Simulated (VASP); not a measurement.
# Co3O4 in VASP: single point with PBEsol

Aim: the single point of Co3O4 with PBEsol.

Everything below comes from runs of VASP 6.6.1. Logs are shortened: lines on timing, memory, paths and dates and some standing lists are left out, and cuts for length are marked.

### Step 1. The cell of the first run

The typed cell holds 14 atoms: a = 5.646 Å, b = 5.646 Å, c = 5.645 Å, α = 120.00°, β = 120.00°, γ = 59.99°.

### Step 2. Single point, PBEsol, collinear spin

The input, INCAR:

```
PREC = Accurate
ENCUT = 520
EDIFF = 1E-6
ISMEAR = 0
SIGMA = 0.1
LREAL = False
LASPH = True
NELM = 150
ALGO = Normal
ISIF = 2
LWAVE = False
LCHARG = True
ISPIN = 2
MAGMOM = 0 0 0 2.44 2.44 0.15 0 0 0 0 0 0 0 0
LORBIT = 11
LMAXMIX = 4
GGA = PS
LELF = True
LVHAR = True
NBANDS = 68
```

The input, KPOINTS:

```
Automatic mesh
0
Gamma
  4 4 4
```

The input, POSCAR:

```
Co3O4
1.0
    4.8896005889     -2.8226312848      0.0022606399
    4.8896005889      2.8226312848      0.0022606399
   -3.2607795687      0.0000000000      4.6078992527
Co O
6 8
Direct
    0.0000000000      0.0000000000      0.5000000000
    0.5000000000      0.0000000000      0.5000000000
    0.0000000000      0.5000000000      0.5000000000
    0.3750168638      0.3750168638      0.1250299003
    0.6249831362      0.6249831362      0.8749700997
    0.0000000000      0.0000000000      0.0000000000
    0.2375304781      0.2375304781      0.7127024156
    0.7623642152      0.2127045731      0.7375376128
    0.7872954269      0.2376357848      0.2624623872
    0.2376357848      0.7872954269      0.2624623872
    0.2375376454      0.2375376454      0.2623705905
    0.2127045731      0.7623642152      0.7375376128
    0.7624695219      0.7624695219      0.2872975844
    0.7624623546      0.7624623546      0.7376294095
```

Potentials or basis: VASP PAW PBE potentials, release 64 (Co, O).

On the command line:

```
$ cat potpaw_PBE.64/Co/POTCAR potpaw_PBE.64/O/POTCAR > POTCAR
$ mpirun -np 1 vasp_std > vasp.out
```

OUTCAR:

```text
PREC = Accurate
   ENCUT = 520
   EDIFF = 1E-6
   ISMEAR = 0
   LREAL = False
   LASPH = True
   NELM = 150
   ISIF = 2
   ISPIN = 2
   LORBIT = 11
   GGA = PS

 ion  position               nearest neighbor table
   1  0.000  0.000  0.500-   7 1.90  13 1.90   9 1.90  10 1.90  12 1.90   8 1.90   6 2.82   6 2.82
                             2 2.82   3 2.82   3 2.82   2 2.82
   2  0.500  0.000  0.500-  11 1.90  14 1.90  13 1.90   7 1.90  10 1.90   8 1.90   3 2.82   3 2.82
                             6 2.82   6 2.82   1 2.82   1 2.82
   3  0.000  0.500  0.500-  11 1.90  14 1.90  13 1.90   7 1.90   9 1.90  12 1.90   2 2.82   2 2.82
                             6 2.82   6 2.82   1 2.82   1 2.82
   4  0.375  0.375  0.125-   9 1.90  10 1.90  11 1.90   7 1.90
   5  0.625  0.625  0.875-   8 1.90  12 1.90  14 1.90  13 1.90
   6  0.000  0.000  0.000-   8 1.90   9 1.90  10 1.90  12 1.90  11 1.90  14 1.90   1 2.82   1 2.82
                             3 2.82   2 2.82   3 2.82   2 2.82
   7  0.238  0.238  0.713-   4 1.90   1 1.90   3 1.90   2 1.90
   8  0.762  0.213  0.738-   5 1.90   6 1.90   1 1.90   2 1.90
   9  0.787  0.238  0.262-   4 1.90   6 1.90   1 1.90   3 1.90
  10  0.238  0.787  0.262-   4 1.90   6 1.90   1 1.90   2 1.90
  11  0.238  0.238  0.262-   4 1.90   3 1.90   2 1.90   6 1.90
  12  0.213  0.762  0.738-   5 1.90   6 1.90   1 1.90   3 1.90
  13  0.762  0.762  0.287-   5 1.90   1 1.90   3 1.90   2 1.90
  14  0.762  0.762  0.738-   5 1.90   3 1.90   2 1.90   6 1.90

  Warning from LATTYP: Got some problem with cell dimensions!
  Tried to take original basis but could not verify dimensions!
  LATTYP: Found a base centered monoclinic cell.
 ALAT       =     9.7788817666
 B/A-ratio  =     0.5772912184
 C/A-ratio  =     0.5772588780
 COS(beta)  =    -0.5772304932

  Lattice vectors:

 A1 = (  -1.6288210202,   2.8226312848,  -4.6101598926)
 A2 = (  -1.6288210202,  -2.8226312848,  -4.6101598926)
 A3 = (  -3.2607795687,   0.0000000000,   4.6078992527)

Analysis of symmetry for initial positions (statically):
=====================================================================
 Subroutine PRICEL returns:
 Original cell was already a primitive cell.

 Routine SETGRP: Setting up the symmetry group for a
 base centered monoclinic supercell.

 Subroutine GETGRP returns: Found  4 space group operations
 (whereof  4 operations were pure point group operations)
 out of a pool of  4 trial point group operations.

The static configuration has the point symmetry C_2h.

Analysis of symmetry for dynamics (positions and initial velocities):
=====================================================================
 Subroutine PRICEL returns:
 Original cell was already a primitive cell.

 Routine SETGRP: Setting up the symmetry group for a
 base centered monoclinic supercell.

 Subroutine GETGRP returns: Found  4 space group operations
 (whereof  4 operations were pure point group operations)
 out of a pool of  4 trial point group operations.

The dynamic configuration has the point symmetry C_2h.

Analysis of structural, dynamic, and magnetic symmetry:
=====================================================================
 Subroutine PRICEL returns:
 Original cell was already a primitive cell.

 Routine SETGRP: Setting up the symmetry group for a
 base centered monoclinic supercell.

 Subroutine GETGRP returns: Found  4 space group operations
 (whereof  4 operations were pure point group operations)
 out of a pool of  4 trial point group operations.

The overall configuration has the point symmetry C_2h.

 Subroutine INISYM returns: Found  4 space group operations
 (whereof  4 operations are pure point group operations),
 and found     1 'primitive' translations

----------------------------------------------------------------------------------------

                                     Primitive cell

  volume of cell :     127.2338

  direct lattice vectors                    reciprocal lattice vectors
     4.889600589 -2.822631285  0.002260640     0.102224396 -0.177139679  0.072339086
     4.889600589  2.822631285  0.002260640     0.102224396  0.177139679  0.072339086
    -3.260779569  0.000000000  4.607899253    -0.000100303  0.000000000  0.216947654

  length of vectors
     5.645834429  5.645834429  5.644946317     0.216936019  0.216936019  0.216947678
[... 111 lines left out ...]
   ISYM   =      2    0-nonsym 1-usesym 2-fastsym
   POTIM  = 0.5000    time-step for ionic-motion
   TEBEG  =    0.0;   TEEND  =   0.0 temperature during run
   PSTRESS=    0.0 pullay stress
   NELECT =     102.0000    total number of electrons
   NUPDOWN=      -1.0000    fix difference up-down
   EMIN   =  10.00;   EMAX   =-10.00  energy-range for DOS
   EFERMI =   0.00;   METHOD = LEGACY
   ISMEAR =     0;   SIGMA  =   0.10  broadening in eV -4-tet -1-fermi 0-gaus
   EFERMI_NEDOS =   21; number of points for ismear=-14 and -15
   IALGO  =     38    algorithm
   IMIX   =      4    mixing-type and parameters
     AMIX     =   0.40;   BMIX     =  1.00
     AMIX_MAG =   1.60;   BMIX_MAG =  1.00
  volume/ion in A,a.u.               =       9.09        61.33
  Fermi-wavevector in a.u.,A,eV,Ry     =   1.520807  2.873908 31.468278  2.312853
  Thomas-Fermi vector in A             =   2.629607
   LORBIT       =     11    0 simple, 1 ext, 2 COOP (PROOUT), +10 PAW based schemes
   GGA     = PS    functional components
   LHFCALC =     F    Hartree Fock is set to
   AEXX    =    0.0000 exact exchange contribution
   IVDW    =     0    specifies the selected vdW correction
   LEPSILON=     F    determine dielectric tensor
   LRPA    =     F    only Hartree local field effects (RPA)
 spin polarized calculation
 Gauss-broadening in eV      SIGMA  =   0.10
  energy-cutoff  :      520.00
  volume of cell :      127.23
 maximum number of plane-waves:      3479
 NGX is ok and might be reduce to    42

 number of electron     102.0000061 magnetization       5.9989851

 Free energy of the ion-electron system (eV)
  ---------------------------------------------------
  ext. energy  EPLUGINS =         0.00000000
  ---------------------------------------------------
  free energy    TOTEN  =      -103.05025377 eV

  energy without entropy =     -103.04182139  energy(sigma->0) =     -103.04603758

 E-fermi :   7.4138     XC(G=0): -12.5445

 val. band max:        7.3145230609   @ k =   0.5000   0.5000   0.2500
 cond. band min:       7.4449313649   @ k =   0.0000   0.0000   0.0000
 fundamental gap:      0.1304083040
 Fermi energy:         7.4138137523

 spin component 1

 k-point     1 :       0.0000    0.0000    0.0000
  band No.  band energies     occupation
      1     -13.7312      1.00000
      2     -12.1806      1.00000
      3     -11.8945      1.00000
      4     -11.8945      1.00000
      5     -11.8943      1.00000
      6     -11.8490      1.00000
[... 1573 lines left out ...]
     62       9.1238      0.00000
     63      12.7079      0.00000
 Fermi energy:         7.4138137523

 spin component 2

 k-point     1 :       0.0000    0.0000    0.0000
  band No.  band energies     occupation
      1     -13.5918      1.00000
      2     -12.0286      1.00000
      3     -11.7377      1.00000
      4     -11.7377      1.00000
      5     -11.7374      1.00000
      6     -11.6898      1.00000
[... 1573 lines left out ...]
     62       9.6415      0.00000
     63      13.2288      0.00000
 [bands above 63 left out]

------------------------ aborting loop because EDIFF is reached ----------------------------------------

  FORCE on cell =-STRESS in cart. coord.  units (eV):
  Direction    XX          YY          ZZ          XY          YZ          ZX
  --------------------------------------------------------------------------------------
  -------------------------------------------------------------------------------------
  Total       -0.1595584     -0.1540745     -0.1534917      0.0000000      0.0000000     -0.0063340
  in kB       -2.0092212     -1.9401657     -1.9328265      0.0000000      0.0000000     -0.0797602
  external PRESSURE =      -1.9607378 kB  Pullay stress =       0.0000000 kB

 VOLUME and BASIS-vectors are now :
 -----------------------------------------------------------------------------
  energy-cutoff  :      520.00
  volume of cell :      127.23
      direct lattice vectors                 reciprocal lattice vectors
     4.889600589 -2.822631285  0.002260640     0.102224396 -0.177139679  0.072339086
     4.889600589  2.822631285  0.002260640     0.102224396  0.177139679  0.072339086
    -3.260779569  0.000000000  4.607899253    -0.000100303  0.000000000  0.216947654

 POSITION                                       TOTAL-FORCE (eV/Angst)
 -----------------------------------------------------------------------------------
     -1.63039      0.00000      2.30395        -0.000000      0.000000      0.000000
      0.81441     -1.41132      2.30508        -0.000000      0.000000      0.000000
      0.81441      1.41132      2.30508        -0.000000      0.000000      0.000000
      3.25967      0.00000      0.57782        -0.000537      0.000000     -0.000954
      3.25875      0.00000      4.03460         0.000537      0.000000      0.000954
      0.00000      0.00000      0.00000        -0.000000      0.000000      0.000000
     -0.00111      0.00000      3.28513         0.001616      0.000000      0.030933
      2.36275     -1.55149      3.40070         0.014761      0.023545      0.010309
      4.15567     -1.55149      1.21172        -0.014761      0.023545     -0.010309
      4.15567      1.55149      1.21172        -0.014761     -0.023545     -0.010309
      1.46740      0.00000      1.21005         0.028634      0.000000     -0.009238
      2.36275      1.55149      3.40070         0.014761     -0.023545      0.010309
      6.51953      0.00000      1.32729        -0.001616      0.000000     -0.030933
      5.05103      0.00000      3.40237        -0.028634      0.000000      0.009238
 -----------------------------------------------------------------------------------
    total drift:                                0.000000     -0.000000     -0.000000

  FREE ENERGIE OF THE ION-ELECTRON SYSTEM (eV)
  ---------------------------------------------------
  free  energy   TOTEN  =      -103.0502537682 eV

  energy  without entropy=     -103.0418213937  energy(sigma->0) =     -103.04603758

 total charge

# of ion       s       p       d       tot
------------------------------------------
    1        0.432   0.671   7.363   8.465
    2        0.432   0.671   7.363   8.465
    3        0.432   0.671   7.363   8.465
    4        0.384   0.498   7.217   8.099
    5        0.384   0.498   7.217   8.099
    6        0.432   0.671   7.363   8.465
    7        1.555   3.439   0.000   4.995
    8        1.555   3.439   0.000   4.995
    9        1.555   3.439   0.000   4.995
   10        1.555   3.439   0.000   4.995
   11        1.555   3.439   0.000   4.995
   12        1.555   3.439   0.000   4.995
   13        1.555   3.439   0.000   4.995
   14        1.555   3.439   0.000   4.995
--------------------------------------------------
tot         14.940  31.192  43.884  90.016

 magnetization (x)

# of ion       s       p       d       tot
------------------------------------------
    1        0.006   0.011   0.121   0.137
    2        0.006   0.011   0.121   0.137
    3        0.006   0.011   0.121   0.137
    4        0.009   0.068   2.202   2.279
    5        0.009   0.068   2.202   2.279
    6        0.006   0.011   0.120   0.137
    7        0.006   0.074   0.000   0.080
    8        0.006   0.074   0.000   0.080
    9        0.006   0.074   0.000   0.080
   10        0.006   0.074   0.000   0.080
   11        0.006   0.074   0.000   0.080
   12        0.006   0.074   0.000   0.080
   13        0.006   0.074   0.000   0.080
   14        0.006   0.074   0.000   0.080
--------------------------------------------------
tot          0.088   0.769   4.886   5.742
```

Wall time 11 min (1 thread of Intel Xeon Platinum 8488C (Sapphire Rapids), shared host); peak memory 0.48 GiB.

What came out:

```
Free energy                                           : -103.0503 eV
Pressure                                              : -0.2 GPa
Largest force                                         : 0.031 eV/Å
Band gap on the k mesh                                : 0.13 eV (least direct gap 0.36 eV)
Net moment                                            : 6.00 μB per cell
Site moments                                          : Co +0.14, +2.28 (each value once); O +0.08 μB
Valence electrons inside the program's atomic spheres : Co 8.46, 8.10 (each value once); O 5.00
```

Forces in eV/Å, atoms in the order of the input:
```
Co   0.000  0.000  0.000
Co   0.000  0.000  0.000
Co   0.000  0.000  0.000
Co  -0.001  0.000 -0.001
Co   0.001  0.000  0.001
Co   0.000  0.000  0.000
O    0.002  0.000  0.031
O    0.015  0.024  0.010
O   -0.015  0.024 -0.010
O   -0.015 -0.024 -0.010
O    0.029  0.000 -0.009
O    0.015 -0.024  0.010
O   -0.002  0.000 -0.031
O   -0.029  0.000  0.009
```

Caveat: the PAW data sets were made with another functional, which shifts forces and pressure a little.
